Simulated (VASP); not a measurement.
# Ti4N3 in VASP: single point with PBE

Aim: the single point of Ti4N3 with PBE.

All numbers are computed with VASP 6.6.1; they aren't measurements. Logs are shortened: lines on timing, memory, paths and dates and some standing lists are left out, and cuts for length are marked.

**1. The cell of the first run**

The cell holds a slab with vacuum, 7 atoms: a = 3.003 Å, b = 3.003 Å, c = 33.141 Å, α = 90.00°, β = 90.00°, γ = 120.00°.

**2. Single point, PBE**

INCAR reads:

```
SYSTEM = Ti4N3
  PREC = Accurate
  ENCUT = 520
  EDIFF = 1E-6
  ISMEAR = 1
  SIGMA = 0.1
  LREAL = .False.
  LASPH = .True.
  NELM = 120
  ALGO = Normal
  ISIF = 2
  LWAVE = .False.
  LCHARG = .False.
  LDIPOL = .True.
  IDIPOL = 3
  DIPOL = 0.5 0.5 0.289
  GGA = PE
  NBANDS = 40
  GGA_COMPAT = .False.
  NELMDL = -8
```

KPOINTS reads:

```
regular mesh
0
Gamma
  15 15 1
  0 0 0
```

POSCAR reads:

```
Ti4N3
1.0
    3.0028735933      0.0000000291      0.0000000000
   -1.5014368219      2.6005648016      0.0000000000
    0.0000000000      0.0000000000     33.1413971454
Ti N
4 3
Direct
    0.0000000000      0.0000000000      0.1810424580
    0.6666666667      0.3333333333      0.2514357702
    0.3333333333      0.6666666667      0.3270611819
    0.0000000000      0.0000000000      0.3971938775
    0.3333333333      0.6666666667      0.2146012110
    0.0000000000      0.0000000000      0.2893622633
    0.6666666667      0.3333333333      0.3643670902
```

Potentials or basis: VASP PAW PBE potentials, release 64 (Ti_sv, N).

Started as:

```bash
$ cat potpaw_PBE.64/Ti_sv/POTCAR potpaw_PBE.64/N/POTCAR > POTCAR
$ mpirun -np 1 vasp_std > vasp.out
```

OUTCAR:

```text
SYSTEM = Ti4N3
   PREC = Accurate
   ENCUT = 520
   EDIFF = 1E-6
   ISMEAR = 1
   LREAL = .False.
   LASPH = .True.
   NELM = 120
   ISIF = 2
   GGA = PE
   NELMDL = -8

 ion  position               nearest neighbor table
   1  0.000  0.000  0.181-   5 2.06   5 2.06   5 2.06   2 2.91   2 2.91   2 2.91
   2  0.667  0.333  0.251-   5 2.12   5 2.12   5 2.12   6 2.14   6 2.14   6 2.14   1 2.91   1 2.91
                             1 2.91
   3  0.333  0.667  0.327-   7 2.13   7 2.13   7 2.13   6 2.14   6 2.14   6 2.14   4 2.90   4 2.90
                             4 2.90
   4  0.000  0.000  0.397-   7 2.05   7 2.05   7 2.05   3 2.90   3 2.90   3 2.90
   5  0.333  0.667  0.215-   1 2.06   1 2.06   1 2.06   2 2.12   2 2.12   2 2.12
   6  0.000  0.000  0.289-   3 2.14   3 2.14   3 2.14   2 2.14   2 2.14   2 2.14
   7  0.667  0.333  0.364-   4 2.05   4 2.05   4 2.05   3 2.13   3 2.13   3 2.13

  LATTYP: Found a hexagonal cell.
 ALAT       =     3.0028735933
 C/A-ratio  =    11.0365608527

  Lattice vectors:

 A1 = (   3.0028735933,   0.0000000291,   0.0000000000)
 A2 = (  -1.5014368219,   2.6005648016,   0.0000000000)
 A3 = (   0.0000000000,   0.0000000000,  33.1413971454)

Analysis of symmetry for initial positions (statically):
=====================================================================
 Subroutine PRICEL returns:
 Original cell was already a primitive cell.

 Routine SETGRP: Setting up the symmetry group for a
 hexagonal supercell.

 Subroutine GETGRP returns: Found  6 space group operations
 (whereof  6 operations were pure point group operations)
 out of a pool of 24 trial point group operations.

The static configuration has the point symmetry C_3v.

Analysis of symmetry for dynamics (positions and initial velocities):
=====================================================================
 Subroutine PRICEL returns:
 Original cell was already a primitive cell.

 Routine SETGRP: Setting up the symmetry group for a
 hexagonal supercell.

 Subroutine GETGRP returns: Found  6 space group operations
 (whereof  6 operations were pure point group operations)
 out of a pool of 24 trial point group operations.

The dynamic configuration has the point symmetry C_3v.

 Subroutine INISYM returns: Found  6 space group operations
 (whereof  6 operations are pure point group operations),
 and found     1 'primitive' translations

----------------------------------------------------------------------------------------

                                     Primitive cell

  volume of cell :     258.8067

  direct lattice vectors                    reciprocal lattice vectors
     3.002873593  0.000000029  0.000000000     0.333014349  0.192265928  0.000000000
    -1.501436822  2.600564802  0.000000000    -0.000000004  0.384531850  0.000000000
     0.000000000  0.000000000 33.141397145     0.000000000  0.000000000  0.030173743

  length of vectors
     3.002873593  3.002873593 33.141397145     0.384531850  0.384531850  0.030173743

  position of ions in fractional coordinates (direct lattice)
     0.000000000  0.000000000  0.181042458
     0.666666667  0.333333333  0.251435770
     0.333333333  0.666666667  0.327061182
     0.000000000  0.000000000  0.397193878
     0.333333333  0.666666667  0.214601211
     0.000000000  0.000000000  0.289362263
     0.666666667  0.333333333  0.364367090

  ion indices of the primitive-cell ions
   primitive index   ion index
                 1           1
                 2           2
                 3           3
                 4           4
                 5           5
                 6           6
                 7           7

----------------------------------------------------------------------------------------

 KPOINTS: regular mesh

Automatic generation of k-mesh.
 Grid dimensions read from file:
 generate k-points for:   15   15    1

 Generating k-lattice:

  Cartesian coordinates                     Fractional coordinates (reciprocal lattice)
     0.022200957  0.012817729  0.000000000     0.066666667 -0.000000000  0.000000000
    -0.000000000  0.025635457  0.000000000     0.000000000  0.066666667  0.000000000
     0.000000000  0.000000000  0.030173743     0.000000000  0.000000000  1.000000000

  Length of vectors
     0.025635457  0.025635457  0.030173743

  Shift w.r.t. Gamma in fractional coordinates (k-lattice)
     0.000000000  0.000000000  0.000000000

 Subroutine IBZKPT returns following result:
 ===========================================

 Found     27 irreducible k-points:

 Following reciprocal coordinates:
            Coordinates               Weight
  0.000000  0.000000  0.000000      1.000000
  0.066667  0.000000  0.000000      6.000000
  0.133333  0.000000  0.000000      6.000000
  0.200000 -0.000000  0.000000      6.000000
  0.266667  0.000000  0.000000      6.000000
  0.333333 -0.000000  0.000000      6.000000
[... 16 lines left out ...]
  0.333333  0.200000  0.000000     12.000000
  0.400000  0.200000  0.000000      6.000000
 [... further k-points ...]
   k-points           NKPTS =     27   k-points in BZ     NKDIM =     27   number of bands    NBANDS=     40
   number of dos      NEDOS =    301   number of ions     NIONS =      7
   total plane-waves  NPLWV = 144000
   dimension x,y,z NGX =    24 NGY =   24 NGZ =  250
   dimension x,y,z NGXF=    48 NGYF=   48 NGZF=  500
   ions per type =               4   3
   NGX,Y,Z   is equivalent  to a cutoff of  13.29, 13.29, 12.54 a.u.
   NGXF,Y,Z  is equivalent  to a cutoff of  26.57, 26.57, 25.08 a.u.
 SYSTEM =  Ti4N3
   PREC   = accura    normal or accurate (medium, high low for compatibility)
   ISTART =      0    job   : 0-new  1-cont  2-samecut
   ICHARG =      2    charge: 1-file 2-atom 10-const
   ISPIN  =      1    spin polarized calculation?
   LNONCOLLINEAR =      F non collinear calculations
   LSORBIT =      F    spin-orbit coupling
   LASPH  =      T    aspherical Exc in radial PAW
   ENCUT  =  520.0 eV  38.22 Ry    6.18 a.u.   5.58  5.58 61.62*2*pi/ulx,y,z
   NELM   =    120;   NELMIN=  2; NELMDL= -8     # of ELM steps
   EDIFF  = 0.1E-05   stopping-criterion for ELM
   LREAL  =      F    real-space projection
   EDIFFG = 0.1E-04   stopping-criterion for IOM
   NSW    =      0    number of steps for IOM
   IBRION =     -1    ionic relax: 0-MD 1-quasi-New 2-CG
   NFREE  =      0    steps in history (QN), initial steepest desc. (CG)
   ISIF   =      2    stress and relaxation
   ISYM   =      2    0-nonsym 1-usesym 2-fastsym
   POTIM  = 0.5000    time-step for ionic-motion
   TEBEG  =    0.0;   TEEND  =   0.0 temperature during run
   PSTRESS=    0.0 pullay stress
   NELECT =      63.0000    total number of electrons
   NUPDOWN=      -1.0000    fix difference up-down
   EMIN   =  10.00;   EMAX   =-10.00  energy-range for DOS
   EFERMI =   0.00;   METHOD = LEGACY
   ISMEAR =     1;   SIGMA  =   0.10  broadening in eV -4-tet -1-fermi 0-gaus
   EFERMI_NEDOS =   21; number of points for ismear=-14 and -15
   IALGO  =     38    algorithm
   IMIX   =      4    mixing-type and parameters
     AMIX     =   0.40;   BMIX     =  1.00
     AMIX_MAG =   1.60;   BMIX_MAG =  1.00
  volume/ion in A,a.u.               =      36.97       249.50
  Fermi-wavevector in a.u.,A,eV,Ry     =   1.022186  1.931651 14.216234  1.044864
  Thomas-Fermi vector in A             =   2.155851
   LORBIT       =      0    0 simple, 1 ext, 2 COOP (PROOUT), +10 PAW based schemes
   GGA     = PE    functional components
   LHFCALC =     F    Hartree Fock is set to
   AEXX    =    0.0000 exact exchange contribution
   IVDW    =     0    specifies the selected vdW correction
   LEPSILON=     F    determine dielectric tensor
   LRPA    =     F    only Hartree local field effects (RPA)
 non-spin polarized calculation
 Methfessel and Paxton  Order N= 1 SIGMA  =   0.10
  energy-cutoff  :      520.00
  volume of cell :      258.81
 maximum number of plane-waves:      7059
 NGX is ok and might be reduce to    24
   NGX = 11   NGY = 11   NGZ =123

 dipolmoment           0.000000      0.000000     -0.000158 electrons x Angstroem

 number of electron      63.0000031 magnetization

 dipolmoment           0.000000      0.000000      0.000297 electrons x Angstroem

 Free energy of the ion-electron system (eV)
  ---------------------------------------------------
  ext. energy  EPLUGINS =         0.00000000
  ---------------------------------------------------
  free energy    TOTEN  =       -65.11736001 eV

  energy without entropy =      -65.11727331  energy(sigma->0) =      -65.11733111

 E-fermi :  -0.1795     XC(G=0):  -4.3145

 val. band max:       -0.1863369495   @ k =   0.4000   0.0000   0.0000
 cond. band min:      -0.1576239871   @ k =   0.3333   0.2000   0.0000
 fundamental gap:      0.0287129624
 Fermi energy:        -0.1795332541

 k-point     1 :       0.0000    0.0000    0.0000
  band No.  band energies     occupation
      1     -57.7985      2.00000
      2     -57.7533      2.00000
      3     -57.3350      2.00000
      4     -57.3225      2.00000
      5     -34.3435      2.00000
      6     -34.1149      2.00000
[... 32 lines left out ...]
     39       1.4648     -0.00000
     40       1.4648     -0.00000

 k-point     2 :       0.0667    0.0000    0.0000
  band No.  band energies     occupation
      1     -57.7953      2.00000
      2     -57.7508      2.00000
      3     -57.3325      2.00000
      4     -57.3200      2.00000
      5     -34.3350      2.00000
      6     -34.1134      2.00000
[... 935 lines left out ...]
     39       2.0519      0.00000
     40       2.3031      0.00000

 k-point    24 :       0.4000    0.2000    0.0000
  band No.  band energies     occupation
      1     -57.7171      2.00000
      2     -57.6936      2.00000
      3     -57.2724      2.00000
      4     -57.2594      2.00000
      5     -34.3129      2.00000
      6     -34.2529      2.00000
[... 32 lines left out ...]
     39       2.0285      0.00000
     40       2.3016      0.00000

 [... further k-points ...]

------------------------ aborting loop because EDIFF is reached ----------------------------------------

 vacuum level on the upper side and lower side of the slab       (xc-potential included)        -0.004        -0.011

  FORCE on cell =-STRESS in cart. coord.  units (eV):
  Direction    XX          YY          ZZ          XY          YZ          ZX
  --------------------------------------------------------------------------------------
  -------------------------------------------------------------------------------------
  Total       -0.9577631     -0.9577631      0.3704779      0.0000000     -0.0000000      0.0000000
  in kB       -5.9291593     -5.9291593      2.2934928      0.0000000     -0.0000000      0.0000000
  external PRESSURE =      -3.1882753 kB  Pullay stress =       0.0000000 kB

 VOLUME and BASIS-vectors are now :
 -----------------------------------------------------------------------------
  energy-cutoff  :      520.00
  volume of cell :      258.81
      direct lattice vectors                 reciprocal lattice vectors
     3.002873593  0.000000029  0.000000000     0.333014349  0.192265928  0.000000000
    -1.501436822  2.600564802  0.000000000    -0.000000004  0.384531850  0.000000000
     0.000000000  0.000000000 33.141397145     0.000000000  0.000000000  0.030173743

 POSITION                                       TOTAL-FORCE (eV/Angst)
 -----------------------------------------------------------------------------------
      0.00000      0.00000      6.00000        -0.000000      0.000000     -0.019042
      1.50144      0.86685      8.33293         0.000000      0.000000     -0.017427
     -0.00000      1.73371     10.83926         0.000000      0.000000      0.077294
      0.00000      0.00000     13.16356        -0.000000      0.000000      0.229956
     -0.00000      1.73371      7.11218        -0.000000      0.000000      0.002437
      0.00000      0.00000      9.58987        -0.000000      0.000000     -0.042788
      1.50144      0.86685     12.07563        -0.000000     -0.000000     -0.230429
 -----------------------------------------------------------------------------------
    total drift:                               -0.000000      0.000000     -0.001547

  FREE ENERGIE OF THE ION-ELECTRON SYSTEM (eV)
  ---------------------------------------------------
  free  energy   TOTEN  =       -65.1173600074 eV

  energy  without entropy=      -65.1172733108  energy(sigma->0) =      -65.11733111

 vacuum level on the upper side and lower side of the slab         4.479         4.472
```

It took 19 min on 1 thread of Intel Xeon 8259CL, shared host; peak memory 0.51 GiB.

Results:

```yaml
Free_energy: -65.1174 eV
Largest_force: 0.230 eV/Å
Band_gap_on_the_k_mesh: zero (an odd number of electrons rules out a gap without spin polarisation)
```

Forces in eV/Å, atoms in the order of the input:
```
Ti   0.000  0.000 -0.019
Ti   0.000  0.000 -0.017
Ti   0.000  0.000  0.077
Ti   0.000  0.000  0.230
N    0.000  0.000  0.002
N    0.000  0.000 -0.043
N    0.000  0.000 -0.230
```

The gap in the log of VASP goes by the Fermi energy; the results here count the filled bands.